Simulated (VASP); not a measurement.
# InSbH2 in VASP: a series of runs

InSbH2 is run at these levels: PBE+D3(BJ); tasks: single point.

All numbers are computed with VASP 6.6.1; they aren't measurements. Logs are shortened: lines on timing, memory, paths and dates and some standing lists are left out, and cuts for length are marked.

### 1 The cell of the first run

The cell holds a slab with vacuum, 4 atoms: a = 4.645 Å, b = 4.645 Å, c = 18.775 Å, α = 90.00°, β = 90.00°, γ = 120.00°.

### 2 Single point, PBE+D3(BJ)

INCAR reads:

```
  PREC = Accurate
  ENCUT = 400
  EDIFF = 1E-6
  ISMEAR = 0
  SIGMA = 0.05
  LREAL = F
  LASPH = T
  NELM = 120
  ALGO = Normal
  ISIF = 2
  LWAVE = F
  LCHARG = F
  LDIPOL = T
  IDIPOL = 3
  DIPOL = 0.5 0.5 0.290
  GGA = PE
  IVDW = 12
  NBANDS = 18
  GGA_COMPAT = F
  NELMDL = -8
```

KPOINTS reads:

```
Automatic mesh
0
Gamma
  6 6 1
```

POSCAR reads:

```
InSbH2
1.0
    4.6453219063      0.0000000000      0.0000000000
   -2.3226609532      4.0229667796      0.0000000000
    0.0000000000      0.0000000000     18.7745581424
In Sb H
1 1 2
Direct
    0.3333333333      0.6666666667      0.2543100139
    0.6666666667      0.3333333333      0.2130542817
    0.0807861506      0.5403932509      0.3464559908
   -0.0807861506      0.4596067491      0.3464559908
```

Potentials or basis: VASP PAW PBE potentials, release 64 (In_d, Sb, H).

Started as:

```bash
cat potpaw_PBE.64/In_d/POTCAR potpaw_PBE.64/Sb/POTCAR potpaw_PBE.64/H/POTCAR > POTCAR
mpirun -np 1 vasp_std > vasp.out
```

OUTCAR:

```text
PREC = Accurate
   ENCUT = 400
   EDIFF = 1E-6
   ISMEAR = 0
   LREAL = F
   LASPH = T
   NELM = 120
   ISIF = 2
   GGA = PE
   IVDW = 12
   NELMDL = -8
 IVDW          = 12

 ion  position               nearest neighbor table
   1  0.333  0.667  0.254-   3 2.01   4 2.40   2 2.79   2 2.79   2 2.79
   2  0.667  0.333  0.213-   1 2.79   1 2.79   1 2.79
   3  0.081  0.540  0.346-   4 0.65   1 2.01
   4  0.919  0.460  0.346-   3 0.65   1 2.40

  LATTYP: Found a hexagonal cell.
 ALAT       =     4.6453219063
 C/A-ratio  =     4.0416054089

  Lattice vectors:

 A1 = (   4.6453219063,   0.0000000000,   0.0000000000)
 A2 = (  -2.3226609532,   4.0229667796,   0.0000000000)
 A3 = (   0.0000000000,   0.0000000000,  18.7745581424)

Analysis of symmetry for initial positions (statically):
=====================================================================
 Subroutine PRICEL returns:
 Original cell was already a primitive cell.

 Routine SETGRP: Setting up the symmetry group for a
 hexagonal supercell.

 Subroutine GETGRP returns: Found  2 space group operations
 (whereof  2 operations were pure point group operations)
 out of a pool of 24 trial point group operations.

The static configuration has the point symmetry C_1h.

Analysis of symmetry for dynamics (positions and initial velocities):
=====================================================================
 Subroutine PRICEL returns:
 Original cell was already a primitive cell.

 Routine SETGRP: Setting up the symmetry group for a
 hexagonal supercell.

 Subroutine GETGRP returns: Found  2 space group operations
 (whereof  2 operations were pure point group operations)
 out of a pool of 24 trial point group operations.

The dynamic configuration has the point symmetry C_1h.

 Subroutine INISYM returns: Found  2 space group operations
 (whereof  2 operations are pure point group operations),
 and found     1 'primitive' translations

----------------------------------------------------------------------------------------

                                     Primitive cell

  volume of cell :     350.8585

  direct lattice vectors                    reciprocal lattice vectors
     4.645321906  0.000000000  0.000000000     0.215270334  0.124286385  0.000000000
    -2.322660953  4.022966780  0.000000000     0.000000000  0.248572771  0.000000000
     0.000000000  0.000000000 18.774558142     0.000000000  0.000000000  0.053263570

  length of vectors
     4.645321906  4.645321906 18.774558142     0.248572771  0.248572771  0.053263570

  position of ions in fractional coordinates (direct lattice)
     0.333333333  0.666666667  0.254310014
     0.666666667  0.333333333  0.213054282
     0.080786151  0.540393251  0.346455991
     0.919213849  0.459606749  0.346455991

  ion indices of the primitive-cell ions
   primitive index   ion index
                 1           1
                 2           2
                 3           3
                 4           4

----------------------------------------------------------------------------------------

 KPOINTS: Automatic mesh

Automatic generation of k-mesh.
 Grid dimensions read from file:
 generate k-points for:    6    6    1

 Generating k-lattice:

  Cartesian coordinates                     Fractional coordinates (reciprocal lattice)
     0.035878389  0.020714398  0.000000000     0.166666667  0.000000000  0.000000000
     0.000000000  0.041428795  0.000000000     0.000000000  0.166666667  0.000000000
     0.000000000  0.000000000  0.053263570     0.000000000  0.000000000  1.000000000

  Length of vectors
     0.041428795  0.041428795  0.053263570

  Shift w.r.t. Gamma in fractional coordinates (k-lattice)
     0.000000000  0.000000000  0.000000000

 Subroutine IBZKPT returns following result:
 ===========================================

 Found     13 irreducible k-points:

 Following reciprocal coordinates:
            Coordinates               Weight
  0.000000  0.000000  0.000000      1.000000
  0.166667  0.000000  0.000000      2.000000
  0.000000  0.166667  0.000000      4.000000
  0.333333 -0.000000  0.000000      2.000000
  0.000000  0.333333  0.000000      4.000000
  0.500000  0.000000  0.000000      1.000000
  0.000000  0.500000  0.000000      2.000000
  0.166667  0.166667  0.000000      4.000000
 -0.166667  0.333333  0.000000      2.000000
  0.333333  0.166667  0.000000      4.000000
 -0.166667  0.500000  0.000000      4.000000
  0.500000  0.333333  0.000000      4.000000
  0.333333  0.333333  0.000000      2.000000
   k-points           NKPTS =     13   k-points in BZ     NKDIM =     13   number of bands    NBANDS=     18
   number of dos      NEDOS =    301   number of ions     NIONS =      4
   total plane-waves  NPLWV = 113400
   dimension x,y,z NGX =    30 NGY =   30 NGZ =  126
   dimension x,y,z NGXF=    60 NGYF=   60 NGZF=  252
   ions per type =               1   1   2
   NGX,Y,Z   is equivalent  to a cutoff of  10.74, 10.74, 11.16 a.u.
   NGXF,Y,Z  is equivalent  to a cutoff of  21.47, 21.47, 22.31 a.u.
 SYSTEM =  unknown system
   PREC   = accura    normal or accurate (medium, high low for compatibility)
   ISTART =      0    job   : 0-new  1-cont  2-samecut
   ICHARG =      2    charge: 1-file 2-atom 10-const
   ISPIN  =      1    spin polarized calculation?
   LNONCOLLINEAR =      F non collinear calculations
   LSORBIT =      F    spin-orbit coupling
   LASPH  =      T    aspherical Exc in radial PAW
   ENCUT  =  400.0 eV  29.40 Ry    5.42 a.u.   7.58  7.58 30.62*2*pi/ulx,y,z
   NELM   =    120;   NELMIN=  2; NELMDL= -8     # of ELM steps
   EDIFF  = 0.1E-05   stopping-criterion for ELM
   LREAL  =      F    real-space projection
   EDIFFG = 0.1E-04   stopping-criterion for IOM
   NSW    =      0    number of steps for IOM
   IBRION =     -1    ionic relax: 0-MD 1-quasi-New 2-CG
   NFREE  =      0    steps in history (QN), initial steepest desc. (CG)
   ISIF   =      2    stress and relaxation
   ISYM   =      2    0-nonsym 1-usesym 2-fastsym
   POTIM  = 0.5000    time-step for ionic-motion
   TEBEG  =    0.0;   TEEND  =   0.0 temperature during run
   PSTRESS=    0.0 pullay stress
   NELECT =      20.0000    total number of electrons
   NUPDOWN=      -1.0000    fix difference up-down
   EMIN   =  10.00;   EMAX   =-10.00  energy-range for DOS
   EFERMI =   0.00;   METHOD = LEGACY
   ISMEAR =     0;   SIGMA  =   0.05  broadening in eV -4-tet -1-fermi 0-gaus
   EFERMI_NEDOS =   21; number of points for ismear=-14 and -15
   IALGO  =     38    algorithm
   IMIX   =      4    mixing-type and parameters
     AMIX     =   0.40;   BMIX     =  1.00
     AMIX_MAG =   1.60;   BMIX_MAG =  1.00
  volume/ion in A,a.u.               =      87.71       591.93
  Fermi-wavevector in a.u.,A,eV,Ry     =   0.630049  1.190620  5.400988  0.396961
  Thomas-Fermi vector in A             =   1.692548
   LORBIT       =      0    0 simple, 1 ext, 2 COOP (PROOUT), +10 PAW based schemes
   GGA     = PE    functional components
   LHFCALC =     F    Hartree Fock is set to
   AEXX    =    0.0000 exact exchange contribution
   IVDW    =    12    specifies the selected vdW correction
   LEPSILON=     F    determine dielectric tensor
   LRPA    =     F    only Hartree local field effects (RPA)
 non-spin polarized calculation
 Gauss-broadening in eV      SIGMA  =   0.05
  energy-cutoff  :      400.00
  volume of cell :      350.86
 maximum number of plane-waves:      6407
   NGX = 15   NGY = 15   NGZ = 61

 dipolmoment           0.000000      0.000000      0.000018 electrons x Angstroem

 number of electron      20.0000007 magnetization

 dipolmoment           0.000000      0.000000     -0.161471 electrons x Angstroem

 Free energy of the ion-electron system (eV)
  ---------------------------------------------------
  ext. energy  EPLUGINS =         0.00000000
  ---------------------------------------------------
  free energy    TOTEN  =       -11.76681827 eV

  energy without entropy =      -11.76681827  energy(sigma->0) =      -11.76681827

 E-fermi :  -2.3038     XC(G=0):  -2.5721

 val. band max:       -2.5272106668   @ k =   0.0000   0.0000   0.0000
 cond. band min:      -2.0807255109   @ k =   0.0000   0.0000   0.0000
 fundamental gap:      0.4464851559
 Fermi energy:        -2.3037530978

 k-point     1 :       0.0000    0.0000    0.0000
  band No.  band energies     occupation
      1     -17.0579      2.00000
      2     -16.9431      2.00000
      3     -16.9385      2.00000
      4     -16.8465      2.00000
      5     -16.7985      2.00000
      6     -12.4816      2.00000
[... 10 lines left out ...]
     17       2.2749      0.00000
     18       3.3797      0.00000

 k-point     2 :       0.1667    0.0000    0.0000
  band No.  band energies     occupation
      1     -17.0568      2.00000
      2     -16.9409      2.00000
      3     -16.9375      2.00000
      4     -16.8540      2.00000
      5     -16.7939      2.00000
      6     -12.2919      2.00000
[... 10 lines left out ...]
     17       2.6969      0.00000
     18       3.6500      0.00000

 k-point     3 :       0.0000    0.1667    0.0000
  band No.  band energies     occupation
      1     -17.0555      2.00000
      2     -16.9522      2.00000
      3     -16.9331      2.00000
      4     -16.8429      2.00000
      5     -16.7990      2.00000
      6     -12.3171      2.00000
[... 10 lines left out ...]
     17       2.5774      0.00000
     18       3.5878      0.00000

 k-point     4 :       0.3333   -0.0000    0.0000
  band No.  band energies     occupation
      1     -17.0558      2.00000
      2     -16.9372      2.00000
      3     -16.9343      2.00000
      4     -16.8692      2.00000
      5     -16.7839      2.00000
      6     -11.7924      2.00000
[... 144 lines left out ...]
      4     -16.8371      2.00000
      5     -16.7950      2.00000
      6     -11.7007      2.00000
[... 10 lines left out ...]
     17       3.7970      0.00000
     18       3.9911      0.00000

 k-point    12 :       0.5000    0.3333    0.0000
  band No.  band energies     occupation
      1     -17.0503      2.00000
      2     -16.9662      2.00000
      3     -16.9242      2.00000
      4     -16.8466      2.00000
      5     -16.7903      2.00000
      6     -11.6439      2.00000
[... 10 lines left out ...]
     17       3.7043      0.00000
     18       4.3306      0.00000

 k-point    13 :       0.3333    0.3333    0.0000
  band No.  band energies     occupation
      1     -17.0496      2.00000
      2     -16.9655      2.00000
      3     -16.9224      2.00000
      4     -16.8514      2.00000
      5     -16.7882      2.00000
      6     -11.4797      2.00000
[... 10 lines left out ...]
     17       3.8786      0.00000
     18       4.3504      0.00000

------------------------ aborting loop because EDIFF is reached ----------------------------------------

 vacuum level on the upper side and lower side of the slab       (xc-potential included)        -0.924         0.580

 Edisp (eV)   -0.37282

 E8    (eV) :    -0.1746

  FORCE on cell =-STRESS in cart. coord.  units (eV):
  Direction    XX          YY          ZZ          XY          YZ          ZX
  --------------------------------------------------------------------------------------
  -------------------------------------------------------------------------------------
  Total       3.27885     0.94605     4.03068     2.02026     0.11223     0.19440
  in kB      14.97268     4.32010    18.40587     9.22541     0.51251     0.88770
  external pressure =       12.57 kB  Pullay stress =        0.00 kB

 VOLUME and BASIS-vectors are now :
 -----------------------------------------------------------------------------
  energy-cutoff  :      400.00
  volume of cell :      350.86
      direct lattice vectors                 reciprocal lattice vectors
     4.645321906  0.000000000  0.000000000     0.215270334  0.124286385  0.000000000
    -2.322660953  4.022966780  0.000000000     0.000000000  0.248572771  0.000000000
     0.000000000  0.000000000 18.774558142     0.000000000  0.000000000  0.053263570

 POSITION                                       TOTAL-FORCE (eV/Angst)
 -----------------------------------------------------------------------------------
     -0.00000      2.68198      4.77456         0.717550      0.414277     -1.160285
      2.32266      1.34099      4.00000        -0.573415     -0.331061     -0.866792
     -0.87987      2.17398      6.50456         4.225736      2.439730      1.497010
      3.20253      1.84898      6.50456        -4.369870     -2.522946      0.530067
 -----------------------------------------------------------------------------------
    total drift:                               -0.000166     -0.000107     -0.000240

  FREE ENERGIE OF THE ION-ELECTRON SYSTEM (eV)
  ---------------------------------------------------
  free  energy   TOTEN  =       -12.1396381839 eV

  energy  without entropy=      -12.1396381839  energy(sigma->0) =      -12.13963818

 vacuum level on the upper side and lower side of the slab         1.062         2.613
```

Run time: 2 min. Hardware: 1 thread of AMD EPYC (Zen 3), shared host; peak memory 0.32 GiB.

Results:

```yaml
Free_energy: -12.1396 eV
Largest_force: 5.104 eV/Å
Band_gap_on_the_k_mesh: 0.45 eV
Dispersion_energy_per_atom: -0.093 eV
```

Forces in eV/Å, atoms in the order of the input:
```
In   0.718  0.414 -1.160
Sb  -0.573 -0.331 -0.867
H    4.226  2.440  1.497
H   -4.370 -2.523  0.530
```

Caveat: spin-orbit coupling is left out, which moves the levels of the heavy elements.

### 3 Single point, PBE+D3(BJ)

INCAR reads:

```
SYSTEM = InSbH2
  PREC = Accurate
  ENCUT = 400
  EDIFF = 1E-6
  ISMEAR = 0
  SIGMA = 0.05
  LREAL = .FALSE.
  LASPH = .TRUE.
  NELM = 120
  ALGO = Normal
  ISIF = 2
  LWAVE = .FALSE.
  LCHARG = .FALSE.
  LDIPOL = .TRUE.
  IDIPOL = 3
  DIPOL = 0.5 0.5 0.340
  GGA = PE
  IVDW = 12
  NBANDS = 18
  GGA_COMPAT = .FALSE.
  NELMDL = -8
```

KPOINTS reads:

```
Automatic mesh
0
G
  6 6 1
  0 0 0
```

POSCAR, as its differences from that of step 2:

```diff
@@ -10,3 +10,3 @@
     0.6666666667      0.3333333333      0.2130542817
-    0.0807861506      0.5403932509      0.3464559908
-   -0.0807861506      0.4596067491      0.3464559908
+    0.1142191883      0.5571098425      0.4460588675
+   -0.1142191883      0.4428901575      0.4460588675
```

Potentials or basis: VASP PAW PBE potentials, release 64 (In_d, Sb, H).

Started as:

```bash
cat potpaw_PBE.64/In_d/POTCAR potpaw_PBE.64/Sb/POTCAR potpaw_PBE.64/H/POTCAR > POTCAR
mpirun -np 1 vasp_std > vasp.out
```

Run time: 66 s. Hardware: 1 thread of Intel Xeon 8481C, shared host; peak memory 0.35 GiB.

It converged, with:

```
Free energy                : -12.9390 eV
Largest force              : 3.402 eV/Å
Band gap on the k mesh     : 0.74 eV
Dispersion energy per atom : -0.085 eV
```

Forces in eV/Å, atoms in the order of the input:
```
In   0.000  0.000  0.025
Sb  -0.011 -0.006 -0.011
H   -2.935 -1.695  0.011
H    2.946  1.701 -0.025
```

Levels at points of the mesh, in eV from the valence-band top:
| k point | band 8 | band 9 | band 10 | band 11 | band 12 | band 13 |
| --- | --- | --- | --- | --- | --- | --- |
| (0.00, 0.00, 0.00) | -2.28 | 0.00 | 0.00 | 0.74 | 3.06 | 4.08 |
| (0.50, 0.00, 0.00) | -4.96 | -1.16 | -0.55 | 1.26 | 2.29 | 3.16 |
| (0.00, 0.50, 0.00) | -4.97 | -1.16 | -0.52 | 1.25 | 2.30 | 3.93 |

Caveat: spin-orbit coupling is left out, which moves the levels of the heavy elements.

### 4 Single point, PBE+D3(BJ)

INCAR reads:

```
ALGO = Normal
DIPOL = 0.5 0.5 0.340
EDIFF = 1E-6
ENCUT = 400
GGA = PE
GGA_COMPAT = F
IDIPOL = 3
ISIF = 2
ISMEAR = 0
IVDW = 12
LASPH = T
LCHARG = T
LDIPOL = T
LELF = T
LREAL = F
LVACPOTAV = T
LVHAR = T
LWAVE = F
NBANDS = 18
NELM = 120
NELMDL = -8
PREC = Accurate
SIGMA = 0.05
```

KPOINTS reads:

```
k-points
0
Gamma
  6 6 1
```

POSCAR, as its differences from that of step 3:

```diff
@@ -10,3 +10,3 @@
     0.6666666667      0.3333333333      0.2130542817
-    0.1142191883      0.5571098425      0.4460588675
-   -0.1142191883      0.4428901575      0.4460588675
+    0.0807861506      0.5403932509      0.4460588675
+   -0.0807861506      0.4596067491      0.4460588675
```

Started as:

```bash
cat potpaw_PBE.64/In_d/POTCAR potpaw_PBE.64/Sb/POTCAR potpaw_PBE.64/H/POTCAR > POTCAR
mpirun -np 1 vasp_std > vasp.out
```

Wall time 1.7 min (1 thread of Intel Xeon 8481C, shared host); peak memory 0.35 GiB.

It converged, with:

| Property | Result |
| --- | --- |
| Free energy | -13.0449 eV |
| Largest force | 4.879 eV/Å |
| Band gap on the k mesh | 0.74 eV |
| Dispersion energy per atom | -0.079 eV |

Forces in eV/Å, atoms in the order of the input:
```
In   0.001  0.001  0.016
Sb  -0.007 -0.004 -0.013
H    4.226  2.440  0.014
H   -4.220 -2.436 -0.017
```

Levels at points of the mesh, in eV from the valence-band top:
```
           k point  band 8  band 9  band 10  band 11  band 12  band 13
(0.00, 0.00, 0.00)   -2.29    0.00     0.00     0.74     3.03     4.10
(0.50, 0.00, 0.00)   -4.98   -1.16    -0.54     1.28     2.32     4.12
(0.00, 0.50, 0.00)   -4.98   -1.16    -0.52     1.27     2.31     4.60
```

Caveat: spin-orbit coupling is left out, which moves the levels of the heavy elements.

### 5 Summary

```tsv
cell	gap on the mesh (eV)	largest force (eV/Å)
as given, atomic positions A	0.45	5.10
as given, atomic positions B	0.74	3.40
as given, atomic positions C	0.74	4.88
```

Alike in all rows: task single point; level PBE+D3(BJ); potentials or basis VASP PAW PBE potentials, release 64 (In_d, Sb, H); no spin polarisation; k mesh 6 × 6 × 1; cutoff (eV) 400; smearing gaussian 0.05 eV.

Caveats: spin-orbit coupling is left out, which moves the levels of the heavy elements.

Total energies depend on the potentials used, so only differences within one code and one set of settings carry meaning.
